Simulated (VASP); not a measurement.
# MgB2 (P6/mmm) in VASP: a series of runs

MgB2 is run at these levels: PBEsol; tasks: single point, relaxation of cell and atoms.

All numbers are computed with VASP 6.6.1; they aren't measurements. Logs are shortened: lines on timing, memory, paths and dates and some standing lists are left out, and cuts for length are marked.

## Step 1: The cell of the first run

It takes space group P6/mmm (No. 191, hexagonal). Conventional cell: a = 2.995 Å, b = 2.995 Å, c = 3.355 Å, α = 90.00°, β = 90.00°, γ = 120.00°. Within 3.2 Å of Mg (site symmetry 6/mmm) lie 12 B at 2.41 Å and 6 Mg at 2.99 Å. Within 2.3 Å of B (site symmetry -6m2) lie 3 B at 1.73 Å.

## Step 2: Single point, PBEsol

Contents of INCAR:

```
ALGO = Normal ; EDIFF = 1E-6
ENCUT = 520 ; GGA = PS
ISIF = 2 ; ISMEAR = 0
LASPH = True ; LCHARG = False
LREAL = False ; LWAVE = False
NBANDS = 11 ; NELM = 80
PREC = Accurate ; SIGMA = 0.1
```

Contents of KPOINTS:

```
k-points
0
Gamma
  27 27 20
```

Contents of POSCAR:

```
MgB2
1.0
    2.9949931425      0.0000000000      0.0000000000
   -1.4974965712      2.5937401455      0.0000000000
    0.0000000000      0.0000000000      3.3545412124
Mg B
1 2
Direct
    0.0000000000      0.0000000000      0.0000000000
    0.3333333333      0.6666666667      0.5000000000
    0.6666666667      0.3333333333      0.5000000000
```

Potentials or basis: VASP PAW PBE potentials, release 64 (Mg, B).

Started as:

```bash
> cat potpaw_PBE.64/Mg/POTCAR potpaw_PBE.64/B/POTCAR > POTCAR
> mpirun -np 1 vasp_std > vasp.out
```

OUTCAR:

```text
EDIFF = 1E-6
   ENCUT = 520
   GGA = PS
   ISIF = 2
   ISMEAR = 0
   LASPH = True
   LREAL = False
   NELM = 80
   PREC = Accurate

 ion  position               nearest neighbor table
   1  0.000  0.000  0.000-   2 2.41   3 2.41   2 2.41   3 2.41   2 2.41   2 2.41   3 2.41   3 2.41
                             3 2.41   3 2.41   2 2.41   2 2.41
   2  0.333  0.667  0.500-   3 1.73   3 1.73   3 1.73   1 2.41   1 2.41   1 2.41   1 2.41   1 2.41
                             1 2.41
   3  0.667  0.333  0.500-   2 1.73   2 1.73   2 1.73   1 2.41   1 2.41   1 2.41   1 2.41   1 2.41
                             1 2.41

  LATTYP: Found a hexagonal cell.
 ALAT       =     2.9949931425
 C/A-ratio  =     1.1200497139

  Lattice vectors:

 A1 = (   2.9949931425,   0.0000000000,   0.0000000000)
 A2 = (  -1.4974965712,   2.5937401455,   0.0000000000)
 A3 = (   0.0000000000,   0.0000000000,   3.3545412124)

Analysis of symmetry for initial positions (statically):
=====================================================================
 Subroutine PRICEL returns:
 Original cell was already a primitive cell.

 Routine SETGRP: Setting up the symmetry group for a
 hexagonal supercell.

 Subroutine GETGRP returns: Found 24 space group operations
 (whereof 24 operations were pure point group operations)
 out of a pool of 24 trial point group operations.

The static configuration has the point symmetry D_6h.

Analysis of symmetry for dynamics (positions and initial velocities):
=====================================================================
 Subroutine PRICEL returns:
 Original cell was already a primitive cell.

 Routine SETGRP: Setting up the symmetry group for a
 hexagonal supercell.

 Subroutine GETGRP returns: Found 24 space group operations
 (whereof 24 operations were pure point group operations)
 out of a pool of 24 trial point group operations.

The dynamic configuration has the point symmetry D_6h.

 Subroutine INISYM returns: Found 24 space group operations
 (whereof 24 operations are pure point group operations),
 and found     1 'primitive' translations

----------------------------------------------------------------------------------------

                                     Primitive cell

  volume of cell :      26.0589

  direct lattice vectors                    reciprocal lattice vectors
     2.994993142  0.000000000  0.000000000     0.333890581  0.192771817  0.000000000
    -1.497496571  2.593740145  0.000000000     0.000000000  0.385543633  0.000000000
     0.000000000  0.000000000  3.354541212     0.000000000  0.000000000  0.298103358

  length of vectors
     2.994993142  2.994993142  3.354541212     0.385543633  0.385543633  0.298103358

  position of ions in fractional coordinates (direct lattice)
     0.000000000  0.000000000  0.000000000
     0.333333333  0.666666667  0.500000000
     0.666666667  0.333333333  0.500000000

  ion indices of the primitive-cell ions
   primitive index   ion index
                 1           1
                 2           2
                 3           3

----------------------------------------------------------------------------------------

 KPOINTS: k-points

Automatic generation of k-mesh.
 Grid dimensions read from file:
 generate k-points for:   27   27   20

 Generating k-lattice:

  Cartesian coordinates                     Fractional coordinates (reciprocal lattice)
     0.012366318  0.007139697  0.000000000     0.037037037  0.000000000  0.000000000
     0.000000000  0.014279394  0.000000000     0.000000000  0.037037037  0.000000000
     0.000000000  0.000000000  0.014905168     0.000000000  0.000000000  0.050000000

  Length of vectors
     0.014279394  0.014279394  0.014905168

  Shift w.r.t. Gamma in fractional coordinates (k-lattice)
     0.000000000  0.000000000  0.000000000

 Subroutine IBZKPT returns following result:
 ===========================================

 Found    825 irreducible k-points:

 Following reciprocal coordinates:
            Coordinates               Weight
  0.000000  0.000000  0.000000      1.000000
  0.037037  0.000000  0.000000      6.000000
  0.074074  0.000000  0.000000      6.000000
  0.111111  0.000000  0.000000      6.000000
  0.148148  0.000000  0.000000      6.000000
  0.185185  0.000000  0.000000      6.000000
[... 16 lines left out ...]
  0.333333  0.037037  0.000000     12.000000
  0.370370  0.037037  0.000000     12.000000
 [... further k-points ...]
   k-points           NKPTS =    825   k-points in BZ     NKDIM =    825   number of bands    NBANDS=     11
   number of dos      NEDOS =    301   number of ions     NIONS =      3
   total plane-waves  NPLWV =  16128
   dimension x,y,z NGX =    24 NGY =   24 NGZ =   28
   dimension x,y,z NGXF=    48 NGYF=   48 NGZF=   56
   ions per type =               1   2
   NGX,Y,Z   is equivalent  to a cutoff of  13.32, 13.32, 13.88 a.u.
   NGXF,Y,Z  is equivalent  to a cutoff of  26.64, 26.64, 27.75 a.u.
 SYSTEM =  unknown system
   PREC   = accura    normal or accurate (medium, high low for compatibility)
   ISTART =      0    job   : 0-new  1-cont  2-samecut
   ICHARG =      2    charge: 1-file 2-atom 10-const
   ISPIN  =      1    spin polarized calculation?
   LNONCOLLINEAR =      F non collinear calculations
   LSORBIT =      F    spin-orbit coupling
   LASPH  =      T    aspherical Exc in radial PAW
   ENCUT  =  520.0 eV  38.22 Ry    6.18 a.u.   5.57  5.57  6.24*2*pi/ulx,y,z
   NELM   =     80;   NELMIN=  2; NELMDL= -5     # of ELM steps
   EDIFF  = 0.1E-05   stopping-criterion for ELM
   LREAL  =      F    real-space projection
[... 7 lines left out ...]
   TEBEG  =    0.0;   TEEND  =   0.0 temperature during run
   PSTRESS=    0.0 pullay stress
   NELECT =       8.0000    total number of electrons
   NUPDOWN=      -1.0000    fix difference up-down
   EMIN   =  10.00;   EMAX   =-10.00  energy-range for DOS
   EFERMI =   0.00;   METHOD = LEGACY
   ISMEAR =     0;   SIGMA  =   0.10  broadening in eV -4-tet -1-fermi 0-gaus
   EFERMI_NEDOS =   21; number of points for ismear=-14 and -15
   IALGO  =     38    algorithm
   IMIX   =      4    mixing-type and parameters
     AMIX     =   0.40;   BMIX     =  1.00
     AMIX_MAG =   1.60;   BMIX_MAG =  1.00
  volume/ion in A,a.u.               =       8.69        58.62
  Fermi-wavevector in a.u.,A,eV,Ry     =   1.104383  2.086981 16.594504  1.219662
  Thomas-Fermi vector in A             =   2.240855
   LORBIT       =      0    0 simple, 1 ext, 2 COOP (PROOUT), +10 PAW based schemes
   GGA     = PS    functional components
   LHFCALC =     F    Hartree Fock is set to
   AEXX    =    0.0000 exact exchange contribution
   IVDW    =     0    specifies the selected vdW correction
   LEPSILON=     F    determine dielectric tensor
   LRPA    =     F    only Hartree local field effects (RPA)
 non-spin polarized calculation
 Gauss-broadening in eV      SIGMA  =   0.10
  energy-cutoff  :      520.00
  volume of cell :       26.06
 maximum number of plane-waves:       722
 NGX is ok and might be reduce to    24
   NGX = 11   NGY = 11   NGZ = 13

 number of electron       8.0000000 magnetization

 Free energy of the ion-electron system (eV)
  ---------------------------------------------------
  ext. energy  EPLUGINS =         0.00000000
  ---------------------------------------------------
  free energy    TOTEN  =       -16.11960266 eV

  energy without entropy =      -16.11607494  energy(sigma->0) =      -16.11783880

 E-fermi :   5.9649     XC(G=0): -11.4353

 val. band max:        5.9634641402   @ k =   0.3704   0.1852   0.3000
 cond. band min:       5.9649979177   @ k =   0.0370   0.0370   0.0500
 fundamental gap:      0.0015337775
 Fermi energy:         5.9648571219

 k-point     1 :       0.0000    0.0000    0.0000
  band No.  band energies     occupation
      1      -7.0666      2.00000
      2       3.0501      2.00000
      3       6.3330      0.00000
      4       6.3330      0.00000
      5       8.1966      0.00000
      6      12.5409      0.00000
      7      12.5409      0.00000
      8      14.9617      0.00000
      9      16.7882      0.00000
     10      19.5456      0.00000
     11      23.1693      0.00000

 k-point     2 :       0.0370    0.0000    0.0000
  band No.  band energies     occupation
      1      -7.0415      2.00000
      2       3.0742      2.00000
      3       6.1993      0.00091
      4       6.2672      0.00002
      5       8.2133      0.00000
      6      12.5480      0.00000
      7      12.6587      0.00000
      8      15.0050      0.00000
      9      16.6926      0.00000
     10      19.6685      0.00000
     11      23.0714      0.00000

 k-point     3 :       0.0741    0.0000    0.0000
  band No.  band energies     occupation
      1      -6.9660      2.00000
      2       3.1466      2.00000
      3       5.8219      1.95673
      4       6.0849      0.08962
      5       8.2676      0.00000
      6      12.5424      0.00000
      7      12.9968      0.00000
      8      15.1419      0.00000
      9      16.4132      0.00000
     10      20.0239      0.00000
     11      22.8088      0.00000
[... 267 lines left out ...]
 k-point    23 :       0.3333    0.0370    0.0000
  band No.  band energies     occupation
      1      -4.8191      2.00000
      2       0.2386      2.00000
      3       3.8709      2.00000
      4       5.1367      2.00000
      5       9.7309      0.00000
      6      11.2774      0.00000
      7      11.7702      0.00000
      8      15.3771      0.00000
      9      19.1153      0.00000
     10      19.7626      0.00000
     11      21.3862      0.00000

 k-point    24 :       0.3704    0.0370    0.0000
  band No.  band energies     occupation
      1      -4.3385      2.00000
      2      -0.5110      2.00000
      3       3.7070      2.00000
      4       5.5333      2.00000
      5       9.8949      0.00000
      6      10.5962      0.00000
      7      11.8165      0.00000
      8      15.0336      0.00000
      9      19.5472      0.00000
     10      19.9718      0.00000
     11      21.3542      0.00000

 [... further k-points ...]

------------------------ aborting loop because EDIFF is reached ----------------------------------------

  FORCE on cell =-STRESS in cart. coord.  units (eV):
  Direction    XX          YY          ZZ          XY          YZ          ZX
  --------------------------------------------------------------------------------------
  -------------------------------------------------------------------------------------
  Total        2.4751129      2.4751129      2.4346178      0.0000000      0.0000000      0.0000000
  in kB      152.1774021    152.1774021    149.6876442      0.0000000      0.0000000      0.0000000
  external PRESSURE =     151.3474828 kB  Pullay stress =       0.0000000 kB

 VOLUME and BASIS-vectors are now :
 -----------------------------------------------------------------------------
  energy-cutoff  :      520.00
  volume of cell :       26.06
      direct lattice vectors                 reciprocal lattice vectors
     2.994993142  0.000000000  0.000000000     0.333890581  0.192771817  0.000000000
    -1.497496571  2.593740145  0.000000000     0.000000000  0.385543633  0.000000000
     0.000000000  0.000000000  3.354541212     0.000000000  0.000000000  0.298103358

 POSITION                                       TOTAL-FORCE (eV/Angst)
 -----------------------------------------------------------------------------------
      0.00000      0.00000      0.00000         0.000000      0.000000      0.000000
     -0.00000      1.72916      1.67727         0.000000     -0.000000     -0.000000
      1.49750      0.86458      1.67727        -0.000000      0.000000      0.000000
 -----------------------------------------------------------------------------------
    total drift:                                0.000000     -0.000000      0.000000

  FREE ENERGIE OF THE ION-ELECTRON SYSTEM (eV)
  ---------------------------------------------------
  free  energy   TOTEN  =       -16.1196026569 eV

  energy  without entropy=      -16.1160749437  energy(sigma->0) =      -16.11783880
```

It took 99 s on 1 thread of AMD EPYC 9R45 (Zen 5), shared host; peak memory 0.32 GiB.

What came out:

* Free energy: -16.1196 eV
* Pressure: 15.1 GPa
* Band gap on the k mesh: zero (bands 4 and 5 overlap by 4.25 eV)

Stress tensor (GPa, compression positive):
```
15.22  0.00  0.00
 0.00 15.22  0.00
 0.00  0.00 14.97
```

Caveat: the cell stands under pressure; the PAW data sets were made with another functional, which shifts forces and pressure a little.

## Step 3: Relaxation of cell and atoms, PBEsol, target pressure 5 GPa, at which the enthalpy is minimised

This run uses another cell than the first one, of 9.48 Å³/atom.

Contents of INCAR:

```
PREC = Accurate
ENCUT = 600
EDIFF = 1E-7
ISMEAR = 0
SIGMA = 0.1
LREAL = False
LASPH = True
NELM = 60
ALGO = Normal
ISIF = 3
LWAVE = False
LCHARG = False
GGA = PS
IBRION = 2
NSW = 80
EDIFFG = -0.003
PSTRESS = 50.0
```

Contents of KPOINTS:

```
regular mesh
0
Gamma
  24 24 18
```

Contents of POSCAR:

```
MgB2
1.0
    3.0642867871      0.0000000000      0.0000000000
   -1.5321433936      2.6537502022      0.0000000000
    0.0000000000      0.0000000000      3.4967496280
Mg B
1 2
Direct
    0.0000000000      0.0000000000      0.0000000000
    0.3333333333      0.6666666667      0.5000000000
    0.6666666667      0.3333333333      0.5000000000
```

Potentials or basis: VASP PAW PBE potentials, release 64 (Mg, B).

Started as:

```bash
> cat potpaw_PBE.64/Mg/POTCAR potpaw_PBE.64/B/POTCAR > POTCAR
> mpirun -np 1 vasp_std > vasp.out
```

Wall time 3 min (1 thread of AMD EPYC 9R45 (Zen 5), shared host); peak memory 0.29 GiB.

It converged, with:

```
Free energy                                                : -16.2134 eV
Relaxed volume                                             : 9.18 Å³/atom
Relaxed cell                                               : a = 3.039 Å, b = 3.039 Å, c = 3.442 Å, α = 90.00°, β = 90.00°, γ = 120.00°
Space group after relaxing (to 0.1 Å)                      : P6/mmm (No. 191)
Energy change on relaxing (the run minimises the enthalpy) : +4.5 meV/atom
Ionic steps                                                : 5
Pressure after relaxing                                    : 5.0 GPa
Band gap on the k mesh                                     : zero (bands 4 and 5 overlap by 4.02 eV)
```

Step by step:
| step | energy change (eV) | largest force (eV/Å) | pressure (GPa) | volume (Å³) |
| --- | --- | --- | --- | --- |
| 1 | 0.0000 | 0.0000 | -0.03 | 28.44 |
| 2 | 0.0264 | 0.0000 | 7.32 | 27.23 |
| 3 | 0.0129 | 0.0000 | 5.03 | 27.58 |
| 4 | 0.0133 | 0.0000 | 5.02 | 27.54 |
| 5 | 0.0136 | 0.0000 | 5.02 | 27.53 |

Final structure:
```
CELL_PARAMETERS angstrom
3.03927 0.00000 0.00000
-1.51963 2.63208 0.00000
0.00000 0.00000 3.44163
ATOMIC_POSITIONS crystal
Mg 0.00000 0.00000 0.00000
B 0.33333 0.66667 0.50000
B 0.66667 0.33333 0.50000
```

Levels at points of the mesh, in eV from the Fermi level:
```tsv
k point	band 2	band 3	band 4	band 5	band 6	band 7
(0.00, 0.00, 0.00)	-2.93	0.39	0.39	1.92	6.45	6.45
(0.50, 0.00, 0.00)	-8.04	-2.24	0.28	3.27	3.92	5.70
(0.00, 0.00, 0.50)	-7.65	0.81	0.81	6.76	6.76	8.19
(0.50, 0.00, 0.50)	-7.07	-3.70	-1.93	-1.34	6.01	9.18
```

Caveat: the cell is relaxed towards a set pressure, so the run minimises the enthalpy, not the energy; the PAW data sets were made with another functional, which shifts forces and pressure a little.

## Step 4: Relaxation of cell and atoms, PBEsol

This run uses another cell than the first one, of 9.64 Å³/atom.

Contents of INCAR:

```
  PREC = Accurate
  ENCUT = 600
  EDIFF = 1E-6
  ISMEAR = 0
  SIGMA = 0.1
  LREAL = F
  LASPH = T
  NELM = 60
  ALGO = Normal
  ISIF = 3
  LWAVE = F
  LCHARG = F
  GGA = PS
  IBRION = 2
  NSW = 80
  EDIFFG = -0.003
```

Contents of KPOINTS:

```
Automatic mesh
0
Gamma
  24 24 18
```

Contents of POSCAR:

```
MgB2
1.0
    3.0800000000      0.0000000000      0.0000000000
   -1.5400000000      2.6673582400      0.0000000000
    0.0000000000      0.0000000000      3.5200000000
Mg B
1 2
Direct
    0.0000000000      0.0000000000      0.0000000000
    0.3333333333      0.6666666667      0.5000000000
    0.6666666667      0.3333333333      0.5000000000
```

Started as:

```bash
> cat potpaw_PBE.64/Mg/POTCAR potpaw_PBE.64/B/POTCAR > POTCAR
> mpirun -np 1 vasp_std > vasp.out
```

Run time: 3.4 min. Hardware: 1 thread of AMD EPYC 9R45 (Zen 5), shared host; peak memory 0.31 GiB.

The run converged. Its results:

* Free energy: -16.2272 eV
* Relaxed volume: 9.47 Å³/atom
* Relaxed cell: a = 3.065 Å, b = 3.065 Å, c = 3.494 Å, α = 90.00°, β = 90.00°, γ = 120.00°
* Space group after relaxing (to 0.1 Å): P6/mmm (No. 191)
* Energy gained by relaxing: 1.3 meV/atom
* Ionic steps: 5
* Pressure after relaxing: 0.0 GPa
* Band gap on the k mesh: zero (bands 4 and 5 overlap by 3.89 eV)

Step by step:
| step | energy change (eV) | largest force (eV/Å) | pressure (GPa) | volume (Å³) |
| --- | --- | --- | --- | --- |
| 1 | 0.0000 | 0.0000 | -2.54 | 28.92 |
| 2 | -0.0032 | 0.0000 | 0.94 | 28.28 |
| 3 | -0.0037 | 0.0000 | -0.03 | 28.45 |
| 4 | -0.0039 | 0.0000 | -0.01 | 28.43 |
| 5 | -0.0039 | 0.0000 | 0.00 | 28.42 |

Final structure:
```yaml
crystal:
  lattice:
    - [3.06477, 0.00000, 0.00000]
    - [-1.53238, 2.65417, 0.00000]
    - [0.00000, 0.00000, 3.49418]
  atoms:
    - { symbol: Mg, position: [0.00000, 0.00000, 0.00000] }
    - { symbol: B, position: [0.33333, 0.66667, 0.50000] }
    - { symbol: B, position: [0.66667, 0.33333, 0.50000] }
```

Levels at points of the mesh, in eV from the Fermi level:
| k point | band 1 | band 2 | band 3 | band 4 | band 5 | band 6 | band 7 | band 8 |
| --- | --- | --- | --- | --- | --- | --- | --- | --- |
| (0.00, 0.00, 0.00) | -12.51 | -2.94 | 0.40 | 0.40 | 1.72 | 6.38 | 6.38 | 8.34 |
| (0.50, 0.00, 0.00) | -8.55 | -7.90 | -2.18 | 0.24 | 3.15 | 3.89 | 5.44 | 7.32 |
| (0.00, 0.00, 0.50) | -11.19 | -7.52 | 0.80 | 0.80 | 6.70 | 6.70 | 8.08 | 10.19 |
| (0.50, 0.00, 0.50) | -7.54 | -6.97 | -3.61 | -1.88 | -1.31 | 5.84 | 8.93 | 9.01 |

Caveat: the PAW data sets were made with another functional, which shifts forces and pressure a little.

## Step 5: Summary

```tsv
task	cell	k mesh	cutoff (eV)	gap on the mesh (eV)	pressure (GPa)
single point	a = 2.995, b = 2.995, c = 3.355 Å, angles 90.0, 90.0, 120.0°, 3 atoms	27 × 27 × 20	520	none	15.1
relaxation of cell and atoms	relaxed to 5 GPa from a = 3.064, b = 3.064, c = 3.497 Å, angles 90.0, 90.0, 120.0°, 3 atoms	24 × 24 × 18	600	none	5.0
relaxation of cell and atoms	relaxed from a = 3.080, b = 3.080, c = 3.520 Å, angles 90.0, 90.0, 120.0°, 3 atoms	24 × 24 × 18	600	none	0.0
```

Alike in all rows: level PBEsol; potentials or basis VASP PAW PBE potentials, release 64 (Mg, B); no spin polarisation; smearing gaussian 0.1 eV.

Caveats: the PAW data sets were made with another functional, which shifts forces and pressure a little; the cell stands under pressure (at least some runs); the cell is relaxed towards a set pressure, so the run minimises the enthalpy, not the energy (at least some runs).

Total energies depend on the potentials used, so only differences within one code and one set of settings carry meaning.
